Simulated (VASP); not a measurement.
# W2S5 (a cell with a defect) in VASP: a series of runs

Runs on W2S5 (a cell with a defect). Level: PBE. Tasks: relaxation of the atoms.

Everything below comes from runs of VASP 6.6.1. Logs are shortened: lines on timing, memory, paths and dates and some standing lists are left out, and cuts for length are marked.

## 1. The cell of the first run

The cell holds a defect, 14 atoms: a = 5.521 Å, b = 7.698 Å, c = 8.434 Å, α = 85.51°, β = 70.89°, γ = 76.17°.

## 2. Relaxation of the atoms, PBE, collinear spin

File INCAR:

```
SYSTEM = W2S5
PREC = Accurate
ENCUT = 520
EDIFF = 1E-6
ISMEAR = 0
SIGMA = 0.01
LREAL = .FALSE.
LASPH = .TRUE.
NELM = 150
ALGO = Normal
ISIF = 2
LWAVE = .FALSE.
LCHARG = .FALSE.
ISPIN = 2
MAGMOM = 0 0 0 0 0.333 0.333 0 0 0.333 0.333 0.333 0 0 0.333
LORBIT = 11
LMAXMIX = 4
GGA = PE
IBRION = 2
NSW = 65
EDIFFG = -0.025
```

File KPOINTS:

```
Automatic mesh
0
G
  1 1 1
  0 0 0
```

File POSCAR:

```
W2S5
1.0
    4.7816210048     -2.7606701743      0.0000000000
    1.5938736683     -0.9202233914     -7.4744489262
    6.3754946730      5.5213403485      0.0000000000
W S
4 10
Direct
    0.4006774492      0.9979676524      0.2000000000
    0.8006774492      0.9979676524      0.4000000000
    0.2006774492      0.9979676524      0.6000000000
    0.6006774492      0.9979676524      0.8000000000
    0.4040742748      0.7877771756      1.0000000000
    0.8040742748      0.7877771756      0.2000000000
    0.2040742748      0.7877771756      0.4000000000
    0.6040742748      0.7877771756      0.6000000000
    0.0040742748      0.7877771756      0.8000000000
    0.2639482760      0.2081551720      1.0000000000
    0.6639482760      0.2081551720      0.2000000000
    0.0639482760      0.2081551720      0.4000000000
    0.4639482760      0.2081551720      0.6000000000
    0.8639482760      0.2081551720      0.8000000000
```

Potentials or basis: VASP PAW PBE potentials, release 64 (W_sv, S).

Command:

```bash
$ cat potpaw_PBE.64/W_sv/POTCAR potpaw_PBE.64/S/POTCAR > POTCAR
$ mpirun -np 1 vasp_gam > vasp.out
```

OUTCAR:

```text
SYSTEM = W2S5
   PREC = Accurate
   ENCUT = 520
   EDIFF = 1E-6
   ISMEAR = 0
   LREAL = .FALSE.
   LASPH = .TRUE.
   NELM = 150
   ISIF = 2
   ISPIN = 2
   LORBIT = 11
   GGA = PE
   IBRION = 2
   NSW = 65
   EDIFFG = -0.025

 ion  position               nearest neighbor table
   1  0.401  0.998  0.200-  10 2.42  12 2.42  11 2.42   7 2.42   5 2.42   6 2.42   3 3.19   4 3.19
                             2 3.19   2 3.19
   2  0.801  0.998  0.400-  11 2.42  13 2.42  12 2.42   8 2.42   6 2.42   7 2.42   4 3.19   1 3.19
                             3 3.19   1 3.19   3 3.19
   3  0.201  0.998  0.600-  12 2.42  14 2.42  13 2.42   9 2.42   7 2.42   8 2.42   1 3.19   4 3.19
                             2 3.19   4 3.19   2 3.19
   4  0.601  0.998  0.800-  13 2.42  10 2.42  14 2.42   5 2.42   8 2.42   9 2.42   2 3.19   1 3.19
                             3 3.19   3 3.19
   5  0.404  0.788  0.000-   4 2.42   1 2.42
   6  0.804  0.788  0.200-   2 2.42   1 2.42
   7  0.204  0.788  0.400-   1 2.42   3 2.42   2 2.42
   8  0.604  0.788  0.600-   2 2.42   4 2.42   3 2.42
   9  0.004  0.788  0.800-   3 2.42   4 2.42
  10  0.264  0.208  0.000-   1 2.42   4 2.42
  11  0.664  0.208  0.200-   2 2.42   1 2.42
  12  0.064  0.208  0.400-   3 2.42   1 2.42   2 2.42
  13  0.464  0.208  0.600-   4 2.42   2 2.42   3 2.42
  14  0.864  0.208  0.800-   3 2.42   4 2.42

  LATTYP: Found a base centered monoclinic cell.
 ALAT       =     5.5213403486
 B/A-ratio  =     2.8867513459
 C/A-ratio  =     1.3941728802
 COS(beta)  =    -0.2390903869

  Lattice vectors:

 A1 = (  -6.3754946730,  -5.5213403485,   0.0000000000)
 A2 = (   1.5938736682,   8.2820105228,   0.0000000000)
 A3 = (   1.5938736683,  -0.9202233914,  -7.4744489262)

Analysis of symmetry for initial positions (statically):
=====================================================================
 Subroutine PRICEL returns:
 Original cell was already a primitive cell.

 Routine SETGRP: Setting up the symmetry group for a
 base centered monoclinic supercell.

 Subroutine GETGRP returns: Found  2 space group operations
 (whereof  2 operations were pure point group operations)
 out of a pool of  4 trial point group operations.

The static configuration has the point symmetry C_1h.

Analysis of symmetry for dynamics (positions and initial velocities):
=====================================================================
 Subroutine PRICEL returns:
 Original cell was already a primitive cell.

 Routine SETGRP: Setting up the symmetry group for a
 base centered monoclinic supercell.

 Subroutine GETGRP returns: Found  2 space group operations
 (whereof  2 operations were pure point group operations)
 out of a pool of  4 trial point group operations.

The dynamic configuration has the point symmetry C_1h.

Analysis of structural, dynamic, and magnetic symmetry:
=====================================================================
 Subroutine PRICEL returns:
 Original cell was already a primitive cell.

 Routine SETGRP: Setting up the symmetry group for a
 base centered monoclinic supercell.

 Subroutine GETGRP returns: Found  2 space group operations
 (whereof  2 operations were pure point group operations)
 out of a pool of  4 trial point group operations.

The overall configuration has the point symmetry C_1h.

 Subroutine INISYM returns: Found  2 space group operations
 (whereof  2 operations are pure point group operations),
 and found     1 'primitive' translations

----------------------------------------------------------------------------------------

                                     Primitive cell

  volume of cell :     328.8877

  direct lattice vectors                    reciprocal lattice vectors
     4.781621005 -2.760670174  0.000000000     0.125480459 -0.144892354  0.044596376
[... 71 lines left out ...]
   dimension x,y,z NGX =    42 NGY =   60 NGZ =   64
   dimension x,y,z NGXF=    84 NGYF=  120 NGZF=  128
   ions per type =               4  10
   NGX,Y,Z   is equivalent  to a cutoff of  12.65, 12.96, 12.62 a.u.
   NGXF,Y,Z  is equivalent  to a cutoff of  25.29, 25.92, 25.23 a.u.
 SYSTEM =  W2S5
   PREC   = accura    normal or accurate (medium, high low for compatibility)
   ISTART =      0    job   : 0-new  1-cont  2-samecut
   ICHARG =      2    charge: 1-file 2-atom 10-const
   ISPIN  =      2    spin polarized calculation?
   LNONCOLLINEAR =      F non collinear calculations
   LSORBIT =      F    spin-orbit coupling
   LASPH  =      T    aspherical Exc in radial PAW
   ENCUT  =  520.0 eV  38.22 Ry    6.18 a.u.  10.27 14.31 15.68*2*pi/ulx,y,z
   NELM   =    150;   NELMIN=  2; NELMDL= -5     # of ELM steps
   EDIFF  = 0.1E-05   stopping-criterion for ELM
   LREAL  =      F    real-space projection
   EDIFFG = -.3E-01   stopping-criterion for IOM
   NSW    =     65    number of steps for IOM
   IBRION =      2    ionic relax: 0-MD 1-quasi-New 2-CG
   NFREE  =      1    steps in history (QN), initial steepest desc. (CG)
   ISIF   =      2    stress and relaxation
   ISYM   =      2    0-nonsym 1-usesym 2-fastsym
   POTIM  = 0.5000    time-step for ionic-motion
   TEBEG  =    0.0;   TEEND  =   0.0 temperature during run
   PSTRESS=    0.0 pullay stress
   NELECT =     116.0000    total number of electrons
   NUPDOWN=      -1.0000    fix difference up-down
   EMIN   =  10.00;   EMAX   =-10.00  energy-range for DOS
   EFERMI =   0.00;   METHOD = LEGACY
   ISMEAR =     0;   SIGMA  =   0.01  broadening in eV -4-tet -1-fermi 0-gaus
   EFERMI_NEDOS =   21; number of points for ismear=-14 and -15
   IALGO  =     38    algorithm
   IMIX   =      4    mixing-type and parameters
     AMIX     =   0.40;   BMIX     =  1.00
     AMIX_MAG =   1.60;   BMIX_MAG =  1.00
  volume/ion in A,a.u.               =      23.49       158.53
  Fermi-wavevector in a.u.,A,eV,Ry     =   1.156676  2.185800 18.203218  1.337899
  Thomas-Fermi vector in A             =   2.293294
   LORBIT       =     11    0 simple, 1 ext, 2 COOP (PROOUT), +10 PAW based schemes
   GGA     = PE    functional components
   LHFCALC =     F    Hartree Fock is set to
   AEXX    =    0.0000 exact exchange contribution
   IVDW    =     0    specifies the selected vdW correction
   LEPSILON=     F    determine dielectric tensor
   LRPA    =     F    only Hartree local field effects (RPA)
 conjugate gradient relaxation of ions
 spin polarized calculation
 Gauss-broadening in eV      SIGMA  =   0.01
  energy-cutoff  :      520.00
  volume of cell :      328.89
 maximum number of plane-waves:      4444
 NGX is ok and might be reduce to    42
   NGX = 21   NGY = 29   NGZ = 31

--------------------------------------- Ionic step        1  -------------------------------------------

 number of electron     116.0000002 magnetization       0.0051056

 number of electron     116.0000002 magnetization      -0.0005369

 Free energy of the ion-electron system (eV)
  ---------------------------------------------------
  ext. energy  EPLUGINS =         0.00000000
  ---------------------------------------------------
  free energy    TOTEN  =       -99.35452297 eV

  energy without entropy =      -99.35176513  energy(sigma->0) =      -99.35314405

------------------------ aborting loop because EDIFF is reached ----------------------------------------

  FORCE on cell =-STRESS in cart. coord.  units (eV):
  Direction    XX          YY          ZZ          XY          YZ          ZX
  --------------------------------------------------------------------------------------
  -------------------------------------------------------------------------------------
  Total       -7.3443505     -3.8970854      2.6096205      2.9854191      0.2726979     -0.4723266
  in kB      -35.7780262    -18.9846636     12.7127746     14.5434787      1.3284485     -2.3009406
  external PRESSURE =     -14.0166384 kB  Pullay stress =       0.0000000 kB
[... 129 lines left out ...]
  FREE ENERGIE OF THE ION-ELECTRON SYSTEM (eV)
  ---------------------------------------------------
  free  energy   TOTEN  =       -99.5182935723 eV

  energy  without entropy=      -99.5168062591  energy(sigma->0) =      -99.51754992

[... ionic steps 4 to 11 ...]

--------------------------------------- Ionic step       12  -------------------------------------------

 number of electron     116.0000004 magnetization      -0.0000000

 number of electron     116.0000004 magnetization       0.0000000
[... 95 lines left out ...]
--------------------------------------- Ionic step       14  -------------------------------------------

 number of electron     116.0000004 magnetization      -0.0000000

 Free energy of the ion-electron system (eV)
  ---------------------------------------------------
  ext. energy  EPLUGINS =         0.00000000
  ---------------------------------------------------
  free energy    TOTEN  =       -99.67471353 eV

  energy without entropy =      -99.67471353  energy(sigma->0) =      -99.67471353

 E-fermi :   4.0726     XC(G=0):  -9.0695

 val. band max:        4.0059852908   @ k =   0.0000   0.0000   0.0000
 cond. band min:       4.1334285813   @ k =   0.0000   0.0000   0.0000
 fundamental gap:      0.1274432905
 Fermi energy:         4.0726043686

 spin component 1

 k-point     1 :       0.0000    0.0000    0.0000
  band No.  band energies     occupation
      1     -70.9204      1.00000
      2     -70.9169      1.00000
      3     -70.7312      1.00000
      4     -70.7209      1.00000
      5     -35.3454      1.00000
      6     -35.3304      1.00000
[... 62 lines left out ...]
     69       7.0128      0.00000
     70       7.0163      0.00000
 Fermi energy:         4.0726043686

 spin component 2

 k-point     1 :       0.0000    0.0000    0.0000
  band No.  band energies     occupation
      1     -70.9205      1.00000
      2     -70.9169      1.00000
      3     -70.7312      1.00000
      4     -70.7209      1.00000
      5     -35.3455      1.00000
      6     -35.3305      1.00000
[... 103 lines left out ...]
  FREE ENERGIE OF THE ION-ELECTRON SYSTEM (eV)
  ---------------------------------------------------
  free  energy   TOTEN  =       -99.6747135250 eV

  energy  without entropy=      -99.6747135250  energy(sigma->0) =      -99.67471353

 reached required accuracy - stopping structural energy minimisation

 total charge

# of ion       s       p       d       tot
------------------------------------------
    1        2.339   6.327   3.283  11.949
    2        2.319   6.314   3.353  11.986
    3        2.319   6.314   3.353  11.986
    4        2.339   6.327   3.283  11.949
    5        1.365   2.337   0.000   3.702
    6        1.367   2.315   0.000   3.682
    7        1.364   2.332   0.000   3.696
    8        1.364   2.332   0.000   3.696
    9        1.367   2.315   0.000   3.682
   10        1.366   2.311   0.000   3.676
   11        1.367   2.311   0.000   3.679
   12        1.364   2.335   0.000   3.699
   13        1.364   2.335   0.000   3.699
   14        1.367   2.311   0.000   3.679
--------------------------------------------------
tot         22.973  48.515  13.272  84.760

 magnetization (x)

# of ion       s       p       d       tot
------------------------------------------
    1       -0.000   0.000  -0.000  -0.000
    2       -0.000   0.000   0.000   0.000
    3       -0.000   0.000   0.000   0.000
    4       -0.000   0.000  -0.000  -0.000
    5       -0.000   0.000   0.000   0.000
    6       -0.000  -0.000   0.000  -0.000
    7       -0.000  -0.000   0.000  -0.000
    8       -0.000  -0.000   0.000  -0.000
    9       -0.000  -0.000   0.000  -0.000
   10        0.000   0.000   0.000   0.000
   11        0.000   0.000   0.000   0.000
   12        0.000   0.000   0.000   0.000
   13        0.000   0.000   0.000   0.000
   14        0.000   0.000   0.000   0.000
--------------------------------------------------
tot         -0.000   0.000  -0.000  -0.000
```

Run time: 19 min. Hardware: 1 thread of AMD EPYC 7R43 (Zen 3), shared host; peak memory 0.49 GiB.

What came out:

```
Free energy                                           : -99.6747 eV
Energy gained by relaxing                             : 22.9 meV/atom
Ionic steps                                           : 14
Pressure after relaxing                               : -0.3 GPa
Largest force after relaxing                          : 0.022 eV/Å
Band gap on the k mesh                                : 0.13 eV
Net moment                                            : 0.00 μB per cell
Valence electrons inside the program's atomic spheres : W 11.95, 11.99; S 3.70, 3.68
```

Forces on the atoms (eV/Å):
```
W    0.005 -0.002  0.005
W    0.004 -0.011  0.007
W    0.012  0.002  0.007
W    0.004 -0.004  0.005
S   -0.019  0.011 -0.001
S    0.002 -0.007  0.003
S   -0.003  0.007 -0.010
S   -0.008 -0.001 -0.010
S    0.007  0.002  0.003
S    0.013 -0.007  0.000
S    0.007  0.009 -0.013
S   -0.010  0.005  0.010
S   -0.009  0.006  0.010
S   -0.004 -0.010 -0.013
```

Step by step:
| step | energy change (eV) | largest force (eV/Å) | pressure (GPa) |
| --- | --- | --- | --- |
| 1 | 0.0000 | 1.0077 | -1.40 |
| 2 | -0.1625 | 0.5594 | -0.81 |
| 3 | -0.1638 | 0.4896 | -0.88 |
| 4 | -0.2465 | 0.3179 | -0.56 |
| 5 | -0.2773 | 0.3756 | -0.18 |
| 6 | -0.3069 | 0.2704 | -0.40 |
| 7 | -0.3086 | 0.2384 | -0.46 |
| 8 | -0.3171 | 0.1303 | -0.44 |
| 9 | -0.3173 | 0.1136 | -0.44 |
| 10 | -0.3190 | 0.0743 | -0.34 |
| 11 | -0.3192 | 0.0670 | -0.29 |
| 12 | -0.3198 | 0.0440 | -0.27 |
| 13 | -0.3199 | 0.0328 | -0.28 |
| 14 | -0.3202 | 0.0221 | -0.31 |

Final structure:
```
CELL_PARAMETERS angstrom
4.78162 -2.76067 0.00000
1.59387 -0.92022 -7.47445
6.37549 5.52134 0.00000
ATOMIC_POSITIONS crystal
W 0.40959 0.99648 0.20267
W 0.78936 0.99759 0.40783
W 0.19718 0.99759 0.59217
W 0.61226 0.99648 0.79733
S 0.42104 0.79737 0.00000
S 0.80355 0.78792 0.20926
S 0.20088 0.78198 0.39493
S 0.59581 0.78198 0.60507
S 0.01281 0.78792 0.79074
S 0.28179 0.20429 0.00000
S 0.65184 0.21007 0.21201
S 0.05415 0.21089 0.39458
S 0.44873 0.21089 0.60542
S 0.86385 0.21007 0.78799
```

Caveat: the k points lie up to 1.24 Å⁻¹ apart; spin-orbit coupling is left out, which moves the levels of the heavy elements.

## 3. Relaxation of the atoms, PBE, collinear spin

File INCAR:

```
SYSTEM = W2S5
ALGO = Normal ; EDIFF = 1E-6
EDIFFG = -0.025 ; ENCUT = 520
GGA = PE ; IBRION = 2
ISIF = 2 ; ISMEAR = 0
ISPIN = 2 ; LASPH = .TRUE.
LCHARG = .FALSE. ; LMAXMIX = 4
LORBIT = 11 ; LREAL = .FALSE.
LWAVE = .FALSE. ; MAGMOM = 0 0 0 0 0.167 0.167 0 0 0.167 0.167 0.167 0 0 0.167
NELECT = 117.0 ; NELM = 150
NSW = 65 ; PREC = Accurate
SIGMA = 0.01
```

File KPOINTS:

```
k-points
0
G
  1 1 1
  0 0 0
```

File POSCAR:

```
W2S5
1.0
    4.7816210048     -2.7606701743      0.0000000000
    1.5938736683     -0.9202233914     -7.4744489262
    6.3754946730      5.5213403485      0.0000000000
W S
4 10
Direct
    0.4070704928      0.9974315817      0.2282535904
    0.7927002285      0.9989890138      0.4032165672
    0.1959167957      0.9989890138      0.5967834328
    0.6353240832      0.9974315817      0.7717464096
    0.4285248390      0.8149659029      1.0000000000
    0.8067114157      0.7875392517      0.2023044778
    0.1865268920      0.7813742224      0.4040560219
    0.5905829139      0.7813742224      0.5959439781
    0.0090158935      0.7875392517      0.7976955222
    0.2897564079      0.1719247174      1.0000000000
    0.6558127797      0.2118359660      0.2034923406
    0.0410341891      0.2151508279      0.4035063102
    0.4445404994      0.2151508279      0.5964936898
    0.8593051204      0.2118359660      0.7965076594
```

Potentials or basis: VASP PAW PBE potentials, release 64 (W_sv, S).

Command:

```bash
$ cat potpaw_PBE.64/W_sv/POTCAR potpaw_PBE.64/S/POTCAR > POTCAR
$ mpirun -np 1 vasp_gam > vasp.out
```

Wall time 7.7 min (1 thread of AMD EPYC 7R13 (Zen 3), shared host); peak memory 0.49 GiB.

Results (log left out):

```yaml
Free_energy: -95.7456 eV
Energy_gained_by_relaxing: 5.5 meV/atom
Ionic_steps: 12
Largest_force_after_relaxing: 0.025 eV/Å
Net_moment: 1.00 μB per cell
Site_moments: W -0.02, +0.01; S +0.30, +0.03, -0.00, +0.27, +0.00 μB
Valence_electrons_inside_the_program's_atomic_spheres: W 12.06, 12.07; S 3.66, 3.72, 3.73
```

Forces in eV/Å, atoms in the order of the input:
```
W    0.003  0.024  0.004
W    0.001  0.017  0.008
W   -0.015 -0.009  0.008
W   -0.020 -0.014  0.004
S   -0.010  0.006 -0.001
S   -0.002 -0.012  0.009
S    0.002 -0.005 -0.001
S    0.005  0.001 -0.001
S    0.009  0.008  0.009
S    0.010 -0.006 -0.016
S    0.005 -0.013 -0.009
S   -0.005 -0.007 -0.002
S    0.004  0.008 -0.002
S    0.014  0.002 -0.009
```

Step by step:
| step | energy change (eV) | largest force (eV/Å) | pressure (GPa) |
| --- | --- | --- | --- |
| 1 | 0.0000 | 0.3882 | 5.02 |
| 2 | -0.0393 | 0.2441 | 5.36 |
| 3 | -0.0428 | 0.3026 | 5.50 |
| 4 | -0.0655 | 0.2018 | 5.61 |
| 5 | -0.0678 | 0.2519 | 5.67 |
| 6 | -0.0735 | 0.1894 | 5.49 |
| 7 | -0.0742 | 0.0929 | 5.53 |
| 8 | -0.0758 | 0.0590 | 5.36 |
| 9 | -0.0759 | 0.0522 | 5.33 |
| 10 | -0.0764 | 0.0357 | 5.39 |
| 11 | -0.0764 | 0.0332 | 5.42 |
| 12 | -0.0766 | 0.0249 | 5.48 |

Final structure:
```
W S
1.0
     4.78162   -2.76067    0.00000
     1.59387   -0.92022   -7.47445
     6.37549    5.52134    0.00000
W S
4 10
Direct
  0.41118 0.99707 0.22474
  0.78711 0.99900 0.40544
  0.19256 0.99900 0.59456
  0.63593 0.99707 0.77526
  0.43314 0.81315 0.00000
  0.80510 0.78319 0.20740
  0.18633 0.78407 0.40003
  0.58635 0.78407 0.59997
  0.01250 0.78319 0.79260
  0.29758 0.17473 0.00000
  0.65114 0.21630 0.21015
  0.04199 0.21219 0.39863
  0.44063 0.21219 0.60137
  0.86129 0.21630 0.78985
```

Levels at points of the mesh, in eV from the Fermi level:
Spin up:
```
           k point  band 57  band 58  band 59  band 60  band 61  band 62
(0.00, 0.00, 0.00)    -0.52    -0.31    -0.17     0.19     0.94     1.29
```
Spin down:
```
           k point  band 55  band 56  band 57  band 58  band 59  band 60  band 61  band 62
(0.00, 0.00, 0.00)    -1.17    -1.15    -0.31    -0.15     0.16     0.21     1.00     1.30
```

Caveat: the k points lie up to 1.24 Å⁻¹ apart; the cell carries a net charge on a neutralising background, which shifts energy and pressure; the cell is charged against a uniform background, so pressure and absolute levels hang on convention; spin-orbit coupling is left out, which moves the levels of the heavy elements.
